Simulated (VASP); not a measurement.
# Si24HO48 (a cell with a defect) in VASP: single point with PBEsol

Aim: the single point of Si24HO48 (a cell with a defect) with PBEsol.

Everything below comes from runs of VASP 6.6.1. Logs are shortened: lines on timing, memory, paths and dates and some standing lists are left out, and cuts for length are marked.

### 1 The cell of the first run

The cell holds a defect, 73 atoms: a = 9.902 Å, b = 9.902 Å, c = 10.886 Å, α = 90.00°, β = 90.00°, γ = 120.00°.

### 2 Single point, PBEsol

The input, INCAR:

```
SYSTEM = Si24HO48
PREC = Accurate
ENCUT = 520
EDIFF = 1E-7
ISMEAR = -1
SIGMA = 0.05
LREAL = Auto
LASPH = .True.
NELM = 80
ALGO = Normal
ISIF = 2
LWAVE = .False.
LCHARG = .False.
GGA = PS
NBANDS = 234
NELECT = 384.0
ISYM = 0
```

The input, KPOINTS:

```
Automatic mesh
0
Gamma
  1 1 1
  0.25 0.25 0.25
```

The input, POSCAR:

```
Si24HO48
1.0
    9.9016390000      0.0000000000      0.0000000000
   -4.9508190000      8.5750710000      0.0000000000
    0.0000000000      0.0000000000     10.8858800000
Si O H
24 48 1
Direct
    0.2302450000      0.9975340000      0.1698190000
    0.2355770000      0.0118540000      0.6725060000
    0.2255690000      0.4966740000      0.1597940000
    0.2497050000      0.5129220000      0.6687090000
    0.7523050000      0.9978550000      0.1719480000
    0.7355780000      0.0077370000      0.6684040000
    0.7324690000      0.4876590000      0.1609100000
    0.7406590000      0.5000200000      0.6716810000
    0.0036510000      0.2430180000      0.3362530000
    0.0109270000      0.2367130000      0.8279750000
    0.9773040000      0.7285880000      0.3297590000
    0.0091120000      0.7407210000      0.8307250000
    0.4985220000      0.2318200000      0.3331750000
    0.5044910000      0.2343020000      0.8413020000
    0.4757680000      0.7346380000      0.3324040000
    0.5092900000      0.7452620000      0.8401060000
    0.2672830000      0.2626990000      0.0013780000
    0.2764430000      0.2771670000      0.5023210000
    0.2695050000      0.7699300000      0.9992440000
    0.2492420000      0.7737330000      0.5032490000
    0.7684830000      0.2536500000      0.9985800000
    0.7631860000      0.2679970000      0.4992100000
    0.7723390000      0.7608090000      0.0018100000
    0.7442510000      0.7581580000      0.5099600000
    0.2028430000      0.1310640000      0.1086720000
    0.2145330000      0.1511650000      0.6127280000
    0.1979140000      0.6302590000      0.1003600000
    0.2196170000      0.6432730000      0.6061480000
    0.7164380000      0.1237600000      0.1073350000
    0.7085010000      0.1424730000      0.6107550000
    0.7040030000      0.6220460000      0.1029880000
    0.7085910000      0.6363510000      0.6189050000
    0.3565550000      0.0698400000      0.2810240000
    0.3645580000      0.0775730000      0.7803610000
    0.3556760000      0.5726940000      0.2694160000
    0.3763980000      0.5841400000      0.7778150000
    0.8793920000      0.0749310000      0.2806150000
    0.8789870000      0.0766030000      0.7645940000
    0.8647340000      0.5613900000      0.2674370000
    0.8823870000      0.5762720000      0.7693090000
    0.4358170000      0.3023080000      0.4406560000
    0.4342780000      0.2942380000      0.9496670000
    0.3974460000      0.8078000000      0.4175880000
    0.4368070000      0.7977870000      0.9514630000
    0.9269660000      0.2991560000      0.4415140000
    0.9309980000      0.2896990000      0.9336710000
    0.8700890000      0.7788780000      0.4100860000
    0.9336970000      0.7859890000      0.9440170000
    0.1443050000      0.2281000000      0.3985080000
    0.1421350000      0.2058880000      0.8891710000
    0.0951720000      0.7079110000      0.4193770000
    0.1527600000      0.7226420000      0.8823740000
    0.6309240000      0.2013490000      0.3924870000
    0.6311940000      0.1920980000      0.8959000000
    0.5633680000      0.6707540000      0.4378600000
    0.6454560000      0.7166190000      0.8927210000
    0.0659330000      0.3665900000      0.2235300000
    0.0895200000      0.3690330000      0.7202480000
    0.0672740000      0.8619980000      0.2271370000
    0.0697210000      0.8765730000      0.7260990000
    0.5696810000      0.3570940000      0.2220650000
    0.5826220000      0.3691120000      0.7366540000
    0.5983100000      0.8589470000      0.2398500000
    0.5766130000      0.8781060000      0.7337390000
    0.2897280000      0.4242540000      0.0578920000
    0.3260150000      0.4526140000      0.5585200000
    0.2949180000      0.9273120000      0.0652700000
    0.2930010000      0.9386440000      0.5648530000
    0.7931900000      0.4149820000      0.0562260000
    0.7870290000      0.4303110000      0.5549450000
    0.8096690000      0.9223350000      0.0675760000
    0.7764360000      0.9253060000      0.5550280000
    0.4750660000      0.5790050000      0.4891010000
```

Potentials or basis: VASP PAW PBE potentials, release 64 (Si, O, H).

Started as:

```sh
> cat potpaw_PBE.64/Si/POTCAR potpaw_PBE.64/O/POTCAR potpaw_PBE.64/H/POTCAR > POTCAR
> mpirun -np 1 vasp_std > vasp.out
```

OUTCAR:

```text
SYSTEM = Si24HO48
   PREC = Accurate
   ENCUT = 520
   EDIFF = 1E-7
   ISMEAR = -1
   LREAL = Auto
   LASPH = .True.
   NELM = 80
   ISIF = 2
   GGA = PS
   NELECT = 384.0
   ISYM = 0

 ion  position               nearest neighbor table
   1  0.230  0.998  0.170-  25 1.62  59 1.62  67 1.62  33 1.63  17 3.07  13 3.07  19 3.09  11 3.12

   2  0.236  0.012  0.673-  34 1.61  60 1.62  68 1.62  26 1.63  12 3.03  20 3.05  18 3.07  14 3.07

   3  0.226  0.497  0.160-  57 1.61  65 1.61  27 1.61  35 1.64   9 3.05  15 3.06  19 3.06  17 3.08
[... 16 lines left out ...]
  13  0.499  0.232  0.333-  33 1.62  53 1.62  61 1.62  41 1.64  22 3.05  18 3.07   7 3.07   1 3.07

  14  0.504  0.234  0.841-  34 1.62  54 1.62  42 1.62  62 1.63  17 3.05  21 3.05   2 3.07   8 3.11

  15  0.476  0.735  0.332-  63 1.58  43 1.60  35 1.60  55 1.74   3 3.06  20 3.08
  16  0.509  0.745  0.840-  56 1.62  44 1.62  36 1.62  64 1.62  19 3.05   6 3.07   4 3.08  23 3.08

  17  0.267  0.263  0.001-  65 1.62  42 1.62  25 1.62  50 1.63  14 3.05  10 3.07   1 3.07   3 3.08

  18  0.276  0.277  0.502-  49 1.61  41 1.62  26 1.62  66 1.67  13 3.07   4 3.07   2 3.07   9 3.12
[... 6 lines left out ...]
  22  0.763  0.268  0.499-  45 1.62  70 1.62  53 1.62  30 1.62  13 3.05   8 3.06   6 3.07   9 3.08

  23  0.772  0.761  0.002-  48 1.62  71 1.62  31 1.62  56 1.62   7 3.07   5 3.07  12 3.08  16 3.08

  24  0.744  0.758  0.510-  47 1.59  72 1.60  32 1.60  55 1.74   6 3.05   8 3.09
  25  0.203  0.131  0.109-   1 1.62  17 1.62
  26  0.215  0.151  0.613-  18 1.62   2 1.63
  27  0.198  0.630  0.100-   3 1.61  19 1.63
  28  0.220  0.643  0.606-   4 1.61  20 1.62
  29  0.716  0.124  0.107-   5 1.62  21 1.63
  30  0.709  0.142  0.611-   6 1.61  22 1.62
[... 22 lines left out ...]
  53  0.631  0.201  0.392-  13 1.62  22 1.62
  54  0.631  0.192  0.896-  14 1.62  21 1.62
  55  0.563  0.671  0.438-  73 1.05  15 1.74  24 1.74
  56  0.645  0.717  0.893-  16 1.62  23 1.62
  57  0.066  0.367  0.224-   3 1.61   9 1.62
  58  0.090  0.369  0.720-   4 1.61  10 1.64
  59  0.067  0.862  0.227-  11 1.62   1 1.62
  60  0.070  0.877  0.726-   2 1.62  12 1.63
  61  0.570  0.357  0.222-  13 1.62   7 1.62
[... 9 lines left out ...]
  71  0.810  0.922  0.068-   5 1.61  23 1.62
  72  0.776  0.925  0.555-  24 1.60   6 1.64
  73  0.475  0.579  0.489-  55 1.05

IMPORTANT INFORMATION: All symmetrisations will be switched off!
NOSYMM: (Re-)initialisation of all symmetry stuff for point group C_1.

----------------------------------------------------------------------------------------

                                     Primitive cell

  volume of cell :     924.2902

[... 217 lines left out ...]
   ISIF   =      2    stress and relaxation
   ISYM   =      0    0-nonsym 1-usesym 2-fastsym
   POTIM  = 0.5000    time-step for ionic-motion
   TEBEG  =    0.0;   TEEND  =   0.0 temperature during run
   PSTRESS=    0.0 pullay stress
   NELECT =     384.0000    total number of electrons
   NUPDOWN=      -1.0000    fix difference up-down
   EMIN   =  10.00;   EMAX   =-10.00  energy-range for DOS
   EFERMI =   0.00;   METHOD = LEGACY
   ISMEAR =    -1;   SIGMA  =   0.05  broadening in eV -4-tet -1-fermi 0-gaus
   EFERMI_NEDOS =   21; number of points for ismear=-14 and -15
   IALGO  =     38    algorithm
   IMIX   =      4    mixing-type and parameters
     AMIX     =   0.40;   BMIX     =  1.00
     AMIX_MAG =   1.60;   BMIX_MAG =  1.00
  volume/ion in A,a.u.               =      12.66        85.44
  Fermi-wavevector in a.u.,A,eV,Ry     =   1.221563  2.308419 20.302826  1.492216
  Thomas-Fermi vector in A             =   2.356741
   LORBIT       =      0    0 simple, 1 ext, 2 COOP (PROOUT), +10 PAW based schemes
   GGA     = PS    functional components
   LHFCALC =     F    Hartree Fock is set to
   AEXX    =    0.0000 exact exchange contribution
   IVDW    =     0    specifies the selected vdW correction
   LEPSILON=     F    determine dielectric tensor
   LRPA    =     F    only Hartree local field effects (RPA)
 non-spin polarized calculation
  energy-cutoff  :      520.00
  volume of cell :      924.29
 maximum number of plane-waves:     24895
 NGX is ok and might be reduce to    80

 number of electron     384.0000018 magnetization

 Free energy of the ion-electron system (eV)
  ---------------------------------------------------
  ext. energy  EPLUGINS =         0.00000000
  ---------------------------------------------------
  free energy    TOTEN  =      -598.44293678 eV

  energy without entropy =     -598.44293678  energy(sigma->0) =     -598.44293678

 E-fermi :   2.1878     XC(G=0):  -9.3238

 val. band max:        0.9077198088   @ k =  -0.2500  -0.2500   0.2500
 cond. band min:       7.2533913801   @ k =  -0.2500   0.5000   0.2500
 fundamental gap:      6.3456715713
 Fermi energy:         2.1878335626

 k-point     1 :       0.2500    0.2500    0.2500
  band No.  band energies     occupation
      1     -19.4047      2.00000
      2     -18.2368      2.00000
      3     -18.1025      2.00000
      4     -18.0509      2.00000
      5     -17.9397      2.00000
      6     -17.9184      2.00000
[... 1231 lines left out ...]
    203       9.5468      0.00000
    204       9.5962      0.00000
 [bands above 204 left out]

------------------------ aborting loop because EDIFF is reached ----------------------------------------

  FORCE on cell =-STRESS in cart. coord.  units (eV):
  Direction    XX          YY          ZZ          XY          YZ          ZX
  --------------------------------------------------------------------------------------
  -------------------------------------------------------------------------------------
  Total       -3.2540575     -3.5779463     -4.0891627      0.1107700      4.5068189      0.7268151
  in kB       -5.6406280     -6.2020611     -7.0882106      0.1920102      7.8121816      1.2598713
  external PRESSURE =      -6.3102999 kB  Pullay stress =       0.0000000 kB

 VOLUME and BASIS-vectors are now :
 -----------------------------------------------------------------------------
  energy-cutoff  :      520.00
  volume of cell :      924.29
      direct lattice vectors                 reciprocal lattice vectors
     9.901639000  0.000000000  0.000000000     0.100993381  0.058308549  0.000000000
    -4.950819000  8.575071000  0.000000000     0.000000000  0.116617110  0.000000000
     0.000000000  0.000000000 10.885880000     0.000000000  0.000000000  0.091862119

 POSITION                                       TOTAL-FORCE (eV/Angst)
 -----------------------------------------------------------------------------------
     -2.65881      8.55392      1.84863        -0.007907      0.000264      0.021843
      2.27391      0.10165      7.32082        -0.017302      0.023668     -0.014100
     -0.22544      4.25901      1.73950         0.006754      0.007816      0.026389
     -0.06690      4.39834      7.27949        -0.011080     -0.017733     -0.020847
      2.50885      8.55668      1.87181        -0.041214     -0.055280      0.029135
      7.24512      0.06635      7.27617        -0.006008     -0.018906     -0.004044
[... 65 lines left out ...]
      3.10697      7.93456      6.04197        -0.011814      0.044682      0.009007
      1.83738      4.96501      5.32429        -0.020191     -0.071340      0.049286
 -----------------------------------------------------------------------------------
    total drift:                               -0.009006      0.004345      0.025376

  FREE ENERGIE OF THE ION-ELECTRON SYSTEM (eV)
  ---------------------------------------------------
  free  energy   TOTEN  =      -598.4429367765 eV

  energy  without entropy=     -598.4429367765  energy(sigma->0) =     -598.44293678
```

It took 1.6 h on 1 thread of Intel Xeon 8259CL, shared host; peak memory 1.5 GiB.

Results:

- Free energy: -598.4429 eV
- Largest force: 0.089 eV/Å

Forces on the atoms (eV/Å):
```
Si  -0.008  0.000  0.022
Si  -0.017  0.024 -0.014
Si   0.007  0.008  0.026
Si  -0.011 -0.018 -0.021
Si  -0.041 -0.055  0.029
Si  -0.006 -0.019 -0.004
Si  -0.035 -0.011 -0.012
Si  -0.032  0.016 -0.011
Si   0.033 -0.020  0.005
Si   0.000 -0.004 -0.019
Si  -0.021 -0.003  0.023
Si   0.006 -0.015 -0.002
Si  -0.012 -0.016  0.016
Si   0.007 -0.014 -0.003
Si   0.073  0.022 -0.005
Si   0.011 -0.013 -0.006
Si   0.003  0.012  0.010
Si  -0.006  0.031  0.009
Si   0.020  0.016  0.003
Si   0.025  0.013  0.001
Si   0.026 -0.004  0.015
Si   0.004  0.005 -0.007
Si  -0.013  0.009  0.002
Si  -0.060  0.009 -0.063
O   -0.020  0.008  0.002
O   -0.008 -0.010  0.024
O   -0.028  0.018 -0.003
O   -0.014  0.018  0.002
O   -0.025  0.024 -0.005
O   -0.021  0.019  0.003
O   -0.016  0.004  0.012
O    0.008 -0.020  0.037
O   -0.005 -0.030  0.006
O    0.010 -0.012  0.020
O   -0.010 -0.054 -0.016
O    0.018 -0.008  0.019
O    0.017 -0.009  0.020
O    0.012 -0.018  0.009
O    0.022 -0.020  0.017
O    0.020 -0.010  0.017
O    0.042  0.000 -0.006
O    0.018  0.014  0.013
O   -0.033  0.012  0.030
O    0.006  0.009  0.018
O    0.006  0.011  0.016
O    0.006  0.010  0.013
O    0.046 -0.010 -0.037
O    0.026  0.006  0.003
O   -0.012 -0.008 -0.020
O    0.029 -0.012 -0.002
O   -0.008 -0.007 -0.007
O    0.013 -0.008 -0.016
O    0.027 -0.015 -0.002
O    0.012 -0.015 -0.018
O    0.013  0.028 -0.007
O    0.025 -0.007 -0.004
O   -0.031 -0.005 -0.010
O   -0.020 -0.017  0.003
O   -0.012  0.000 -0.015
O   -0.034 -0.017 -0.008
O   -0.009  0.008 -0.018
O   -0.019 -0.002 -0.001
O    0.027  0.047 -0.043
O   -0.023 -0.002 -0.009
O    0.003  0.008 -0.019
O    0.011  0.035 -0.006
O   -0.001  0.015 -0.011
O   -0.002  0.027 -0.006
O   -0.001  0.019 -0.012
O    0.002  0.016 -0.014
O    0.014  0.014 -0.020
O   -0.012  0.045  0.009
H   -0.020 -0.071  0.049
```

Levels at points of the mesh, in eV from the Fermi level:
| k point | band 188 | band 189 | band 190 | band 191 | band 192 | band 193 | band 194 | band 195 | band 196 | band 197 |
| --- | --- | --- | --- | --- | --- | --- | --- | --- | --- | --- |
| (0.25, 0.25, 0.25) | -1.42 | -1.35 | -1.34 | -1.31 | -1.29 | 5.08 | 5.69 | 5.91 | 6.05 | 6.39 |

Caveat: the cell carries a net charge on a neutralising background, which shifts energy and pressure; the cell is charged against a uniform background, so pressure and absolute levels hang on convention; the PAW data sets were made with another functional, which shifts forces and pressure a little.
